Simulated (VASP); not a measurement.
# BN in VASP: notebook

The runs below take BN through single point, with PBE+D3(BJ).

Everything below comes from runs of VASP 6.6.1. Logs are shortened: lines on timing, memory, paths and dates and some standing lists are left out, and cuts for length are marked.

## (1) The cell of the first run

The cell holds a slab with vacuum, 4 atoms: a = 2.508 Å, b = 2.508 Å, c = 17.500 Å, α = 90.00°, β = 90.00°, γ = 120.00°.

## (2) Single point, PBE+D3(BJ) (layers slid over each other)

Contents of INCAR:

```
  PREC = Accurate
  ENCUT = 520
  EDIFF = 1E-6
  ISMEAR = 0
  SIGMA = 0.05
  LREAL = F
  LASPH = T
  NELM = 120
  ALGO = Normal
  ISIF = 2
  LWAVE = F
  LCHARG = F
  LDIPOL = T
  IDIPOL = 3
  DIPOL = 0.5 0.5 0.352
  GGA = PE
  IVDW = 12
  NBANDS = 16
  GGA_COMPAT = F
  NELMDL = -8
```

Contents of KPOINTS:

```
Automatic mesh
0
Gamma
  12 12 1
```

Contents of POSCAR:

```
BN
1.0
    2.5081782805      0.0000000000      0.0000000000
   -1.2540891402      2.1721461081      0.0000000000
    0.0000000000      0.0000000000     17.5000000000
B N
2 2
Direct
    0.3333333333      0.6666666667      0.2571428571
    0.5000000000      1.0000000000      0.4474285714
    0.6666666667      0.3333333333      0.2571428571
    0.1666666667      1.3333333333      0.4474285714
```

Potentials or basis: VASP PAW PBE potentials, release 64 (B, N).

Launch:

```bash
$ cat potpaw_PBE.64/B/POTCAR potpaw_PBE.64/N/POTCAR > POTCAR
$ mpirun -np 1 vasp_std > vasp.out
```

OUTCAR:

```text
PREC = Accurate
   ENCUT = 520
   EDIFF = 1E-6
   ISMEAR = 0
   LREAL = F
   LASPH = T
   NELM = 120
   ISIF = 2
   GGA = PE
   IVDW = 12
   NELMDL = -8
 IVDW          = 12

 ion  position               nearest neighbor table
   1  0.333  0.667  0.257-   3 1.45   3 1.45   3 1.45
   2  0.500  0.000  0.447-   4 1.45   4 1.45   4 1.45
   3  0.667  0.333  0.257-   1 1.45   1 1.45   1 1.45
   4  0.167  0.333  0.447-   2 1.45   2 1.45   2 1.45

  LATTYP: Found a hexagonal cell.
 ALAT       =     2.5081782805
 C/A-ratio  =     6.9771754807

  Lattice vectors:

 A1 = (   2.5081782805,   0.0000000000,   0.0000000000)
 A2 = (  -1.2540891402,   2.1721461081,   0.0000000000)
 A3 = (   0.0000000000,   0.0000000000,  17.5000000000)

Analysis of symmetry for initial positions (statically):
=====================================================================
 Subroutine PRICEL returns:
 Original cell was already a primitive cell.

 Routine SETGRP: Setting up the symmetry group for a
 hexagonal supercell.

 Subroutine GETGRP returns: Found  4 space group operations
 (whereof  2 operations were pure point group operations)
 out of a pool of 24 trial point group operations.

The static configuration has the point symmetry C_1h.
 The point group associated with its full space group is C_2h.

Analysis of symmetry for dynamics (positions and initial velocities):
=====================================================================
 Subroutine PRICEL returns:
 Original cell was already a primitive cell.

 Routine SETGRP: Setting up the symmetry group for a
 hexagonal supercell.

 Subroutine GETGRP returns: Found  4 space group operations
 (whereof  2 operations were pure point group operations)
 out of a pool of 24 trial point group operations.

The dynamic configuration has the point symmetry C_1h.
 The point group associated with its full space group is C_2h.

 Subroutine INISYM returns: Found  4 space group operations
 (whereof  2 operations are pure point group operations),
 and found     1 'primitive' translations

----------------------------------------------------------------------------------------

                                     Primitive cell

  volume of cell :      95.3423

  direct lattice vectors                    reciprocal lattice vectors
     2.508178281  0.000000000  0.000000000     0.398695742  0.230187094  0.000000000
[... 99 lines left out ...]
   TEBEG  =    0.0;   TEEND  =   0.0 temperature during run
   PSTRESS=    0.0 pullay stress
   NELECT =      16.0000    total number of electrons
   NUPDOWN=      -1.0000    fix difference up-down
   EMIN   =  10.00;   EMAX   =-10.00  energy-range for DOS
   EFERMI =   0.00;   METHOD = LEGACY
   ISMEAR =     0;   SIGMA  =   0.05  broadening in eV -4-tet -1-fermi 0-gaus
   EFERMI_NEDOS =   21; number of points for ismear=-14 and -15
   IALGO  =     38    algorithm
   IMIX   =      4    mixing-type and parameters
     AMIX     =   0.40;   BMIX     =  1.00
     AMIX_MAG =   1.60;   BMIX_MAG =  1.00
  volume/ion in A,a.u.               =      23.84       160.85
  Fermi-wavevector in a.u.,A,eV,Ry     =   0.902997  1.706417 11.094240  0.815404
  Thomas-Fermi vector in A             =   2.026269
   LORBIT       =      0    0 simple, 1 ext, 2 COOP (PROOUT), +10 PAW based schemes
   GGA     = PE    functional components
   LHFCALC =     F    Hartree Fock is set to
   AEXX    =    0.0000 exact exchange contribution
   IVDW    =    12    specifies the selected vdW correction
   LEPSILON=     F    determine dielectric tensor
   LRPA    =     F    only Hartree local field effects (RPA)
 non-spin polarized calculation
 Gauss-broadening in eV      SIGMA  =   0.05
  energy-cutoff  :      520.00
  volume of cell :       95.34
 maximum number of plane-waves:      2588
   NGX =  9   NGY =  9   NGZ = 65

 dipolmoment           0.000000      0.000000      0.000182 electrons x Angstroem

 number of electron      16.0000000 magnetization

 dipolmoment           0.000000      0.000000     -0.000001 electrons x Angstroem

 Free energy of the ion-electron system (eV)
  ---------------------------------------------------
  ext. energy  EPLUGINS =         0.00000000
  ---------------------------------------------------
  free energy    TOTEN  =       -35.17413036 eV

  energy without entropy =      -35.17413036  energy(sigma->0) =      -35.17413036

 E-fermi :  -2.4380     XC(G=0):  -4.3040

 val. band max:       -2.6912401062   @ k =   0.3333   0.3333   0.0000
 cond. band min:       1.4050785063   @ k =   0.0000   0.5000   0.0000
 fundamental gap:      4.0963186125
 Fermi energy:        -2.4380214570

 k-point     1 :       0.0000    0.0000    0.0000
  band No.  band energies     occupation
      1     -20.4711      2.00000
      2     -20.3272      2.00000
      3      -8.4878      2.00000
      4      -7.4568      2.00000
      5      -4.1063      2.00000
      6      -4.1031      2.00000
[... 433 lines left out ...]
      3     -10.3783      2.00000
      4     -10.3347      2.00000
      5      -6.9639      2.00000
      6      -6.9362      2.00000
[... 8 lines left out ...]
     15       8.6792      0.00000
     16       9.8929      0.00000

 [... further k-points ...]

------------------------ aborting loop because EDIFF is reached ----------------------------------------

 vacuum level on the upper side and lower side of the slab       (xc-potential included)        -0.135        -0.137

 Edisp (eV)   -0.42423

 E8    (eV) :    -0.1307

  FORCE on cell =-STRESS in cart. coord.  units (eV):
  Direction    XX          YY          ZZ          XY          YZ          ZX
  --------------------------------------------------------------------------------------
  -------------------------------------------------------------------------------------
  Total       0.00194    -0.06570     0.02811    -0.00000     0.01165     0.00000
  in kB       0.03260    -1.10400     0.47234    -0.00000     0.19581     0.00000
  external pressure =       -0.20 kB  Pullay stress =        0.00 kB

 VOLUME and BASIS-vectors are now :
 -----------------------------------------------------------------------------
  energy-cutoff  :      520.00
  volume of cell :       95.34
      direct lattice vectors                 reciprocal lattice vectors
     2.508178281  0.000000000  0.000000000     0.398695742  0.230187094  0.000000000
    -1.254089140  2.172146108  0.000000000     0.000000000  0.460374188  0.000000000
     0.000000000  0.000000000 17.500000000     0.000000000  0.000000000  0.057142857

 POSITION                                       TOTAL-FORCE (eV/Angst)
 -----------------------------------------------------------------------------------
     -0.00000      1.44810      4.50000        -0.000000     -0.011708      0.007444
      1.25409      0.00000      7.83000         0.000000      0.011708     -0.007444
      1.25409      0.72405      4.50000         0.000000      0.008224     -0.028040
      0.00000      0.72405      7.83000        -0.000000     -0.008224      0.028040
 -----------------------------------------------------------------------------------
    total drift:                               -0.000002      0.000001     -0.000034

  FREE ENERGIE OF THE ION-ELECTRON SYSTEM (eV)
  ---------------------------------------------------
  free  energy   TOTEN  =       -35.5983652833 eV

  energy  without entropy=      -35.5983652833  energy(sigma->0) =      -35.59836528

 vacuum level on the upper side and lower side of the slab         2.990         2.989
```

Wall time 88 s (1 thread of Intel Xeon 8481C, shared host); peak memory 0.25 GiB.

What came out:

| Property | Result |
| --- | --- |
| Free energy | -35.5984 eV |
| Largest force | 0.029 eV/Å |
| Band gap on the k mesh | 4.10 eV (least direct gap 4.24 eV) |
| Dispersion energy per atom | -0.106 eV |

Forces on the atoms (eV/Å):
```
B    0.000 -0.012  0.007
B    0.000  0.012 -0.007
N    0.000  0.008 -0.028
N    0.000 -0.008  0.028
```

Caveat: the cell differs from its parent crystal (layers slid over each other).

## (3) Single point, PBE+D3(BJ) (layers slid over each other)

Contents of INCAR:

```
PREC = Accurate
ENCUT = 520
EDIFF = 1E-6
ISMEAR = 0
SIGMA = 0.05
LREAL = False
LASPH = True
NELM = 120
ALGO = Normal
ISIF = 2
LWAVE = False
LCHARG = False
LDIPOL = True
IDIPOL = 3
DIPOL = 0.5 0.5 0.352
GGA = PE
IVDW = 12
NBANDS = 16
GGA_COMPAT = False
NELMDL = -8
```

KPOINTS is that of step 2.

Contents of POSCAR:

```
BN
1.0
    2.5081782805      0.0000000000      0.0000000000
   -1.2540891402      2.1721461081      0.0000000000
    0.0000000000      0.0000000000     17.5000000000
B N
2 2
Direct
    0.3333333333      0.6666666667      0.2571428571
    0.3333333333      1.1666666667      0.4474285714
    0.6666666667      0.3333333333      0.2571428571
    0.0000000000      1.5000000000      0.4474285714
```

Potentials or basis: VASP PAW PBE potentials, release 64 (B, N).

Launch:

```bash
$ cat potpaw_PBE.64/B/POTCAR potpaw_PBE.64/N/POTCAR > POTCAR
$ mpirun -np 1 vasp_std > vasp.out
```

OUTCAR:

```text
PREC = Accurate
   ENCUT = 520
   EDIFF = 1E-6
   ISMEAR = 0
   LREAL = False
   LASPH = True
   NELM = 120
   ISIF = 2
   GGA = PE
   IVDW = 12
   NELMDL = -8
 IVDW          = 12

 ion  position               nearest neighbor table
   1  0.333  0.667  0.257-   3 1.45   3 1.45   3 1.45
   2  0.333  0.167  0.447-   4 1.45   4 1.45   4 1.45
   3  0.667  0.333  0.257-   1 1.45   1 1.45   1 1.45
   4  0.000  0.500  0.447-   2 1.45   2 1.45   2 1.45

  LATTYP: Found a hexagonal cell.
 ALAT       =     2.5081782805
 C/A-ratio  =     6.9771754807

  Lattice vectors:

 A1 = (   2.5081782805,   0.0000000000,   0.0000000000)
 A2 = (  -1.2540891402,   2.1721461081,   0.0000000000)
 A3 = (   0.0000000000,   0.0000000000,  17.5000000000)

Analysis of symmetry for initial positions (statically):
=====================================================================
 Subroutine PRICEL returns:
 Original cell was already a primitive cell.

 Routine SETGRP: Setting up the symmetry group for a
 hexagonal supercell.

 Subroutine GETGRP returns: Found  4 space group operations
 (whereof  2 operations were pure point group operations)
 out of a pool of 24 trial point group operations.

The static configuration has the point symmetry C_1h.
 The point group associated with its full space group is C_2h.

Analysis of symmetry for dynamics (positions and initial velocities):
=====================================================================
 Subroutine PRICEL returns:
 Original cell was already a primitive cell.

 Routine SETGRP: Setting up the symmetry group for a
 hexagonal supercell.

 Subroutine GETGRP returns: Found  4 space group operations
 (whereof  2 operations were pure point group operations)
 out of a pool of 24 trial point group operations.

The dynamic configuration has the point symmetry C_1h.
 The point group associated with its full space group is C_2h.

 Subroutine INISYM returns: Found  4 space group operations
 (whereof  2 operations are pure point group operations),
 and found     1 'primitive' translations

[... 128 lines left out ...]
   LRPA    =     F    only Hartree local field effects (RPA)
 non-spin polarized calculation
 Gauss-broadening in eV      SIGMA  =   0.05
  energy-cutoff  :      520.00
  volume of cell :       95.34
 maximum number of plane-waves:      2588
   NGX =  9   NGY =  9   NGZ = 65

 dipolmoment           0.000000      0.000000      0.000178 electrons x Angstroem

 number of electron      16.0000000 magnetization

 dipolmoment           0.000000      0.000000     -0.000001 electrons x Angstroem

 Free energy of the ion-electron system (eV)
  ---------------------------------------------------
  ext. energy  EPLUGINS =         0.00000000
  ---------------------------------------------------
  free energy    TOTEN  =       -35.16573725 eV

  energy without entropy =      -35.16573725  energy(sigma->0) =      -35.16573725

 E-fermi :  -2.3554     XC(G=0):  -4.3030

 val. band max:       -2.6022852832   @ k =   0.3333   0.3333   0.0000
 cond. band min:       1.5041923808   @ k =   0.0000   0.5000   0.0000
 fundamental gap:      4.1064776641
 Fermi energy:        -2.3553807067

 k-point     1 :       0.0000    0.0000    0.0000
  band No.  band energies     occupation
      1     -20.4727      2.00000
      2     -20.3282      2.00000
      3      -8.4899      2.00000
      4      -7.4569      2.00000
      5      -4.1014      2.00000
      6      -4.0999      2.00000
[... 433 lines left out ...]
      3     -10.3985      2.00000
      4     -10.3180      2.00000
      5      -6.9642      2.00000
      6      -6.9366      2.00000
[... 8 lines left out ...]
     15       8.6208      0.00000
     16       9.9094      0.00000

 [... further k-points ...]

------------------------ aborting loop because EDIFF is reached ----------------------------------------

 vacuum level on the upper side and lower side of the slab       (xc-potential included)        -0.133        -0.135

 Edisp (eV)   -0.42423

 E8    (eV) :    -0.1307

  FORCE on cell =-STRESS in cart. coord.  units (eV):
  Direction    XX          YY          ZZ          XY          YZ          ZX
  --------------------------------------------------------------------------------------
  -------------------------------------------------------------------------------------
  Total      -0.03198    -0.06557     0.11926     0.02909     0.05289     0.09161
  in kB      -0.53739    -1.10186     2.00405     0.48885     0.88881     1.53947
  external pressure =        0.12 kB  Pullay stress =        0.00 kB

 VOLUME and BASIS-vectors are now :
 -----------------------------------------------------------------------------
  energy-cutoff  :      520.00
  volume of cell :       95.34
      direct lattice vectors                 reciprocal lattice vectors
     2.508178281  0.000000000  0.000000000     0.398695742  0.230187094  0.000000000
    -1.254089140  2.172146108  0.000000000     0.000000000  0.460374188  0.000000000
     0.000000000  0.000000000 17.500000000     0.000000000  0.000000000  0.057142857

 POSITION                                       TOTAL-FORCE (eV/Angst)
 -----------------------------------------------------------------------------------
     -0.00000      1.44810      4.50000         0.003229      0.001864     -0.006633
      0.62704      0.36202      7.83000        -0.003229     -0.001864      0.006633
      1.25409      0.72405      4.50000        -0.030755     -0.017756     -0.041177
     -0.62704      1.08607      7.83000         0.030755      0.017756      0.041177
 -----------------------------------------------------------------------------------
    total drift:                                0.000000     -0.000000     -0.000031

  FREE ENERGIE OF THE ION-ELECTRON SYSTEM (eV)
  ---------------------------------------------------
  free  energy   TOTEN  =       -35.5899649981 eV

  energy  without entropy=      -35.5899649981  energy(sigma->0) =      -35.58996500

 vacuum level on the upper side and lower side of the slab         2.998         2.997
```

Run time: 85 s. Hardware: 1 thread of Intel Xeon 8481C, shared host; peak memory 0.25 GiB.

What came out:

- Free energy: -35.5900 eV
- Largest force: 0.054 eV/Å
- Band gap on the k mesh: 4.11 eV (least direct gap 4.32 eV)
- Dispersion energy per atom: -0.106 eV

Forces in eV/Å, atoms in the order of the input:
```
B    0.003  0.002 -0.007
B   -0.003 -0.002  0.007
N   -0.031 -0.018 -0.041
N    0.031  0.018  0.041
```

Levels at points of the mesh, in eV from the valence-band top:
```
           k point  band 5  band 6  band 7  band 8  band 9  band 10  band 11  band 12
(0.00, 0.00, 0.00)   -1.50   -1.50   -1.50   -1.50    4.64     5.19     6.05     7.62
(0.50, 0.00, 0.00)   -4.30   -4.27   -1.11   -1.06    4.40     4.92     9.56     9.58
(0.00, 0.50, 0.00)   -4.28   -4.28   -1.38   -0.75    4.11     5.16     9.37     9.76
```

Caveat: the cell differs from its parent crystal (layers slid over each other).
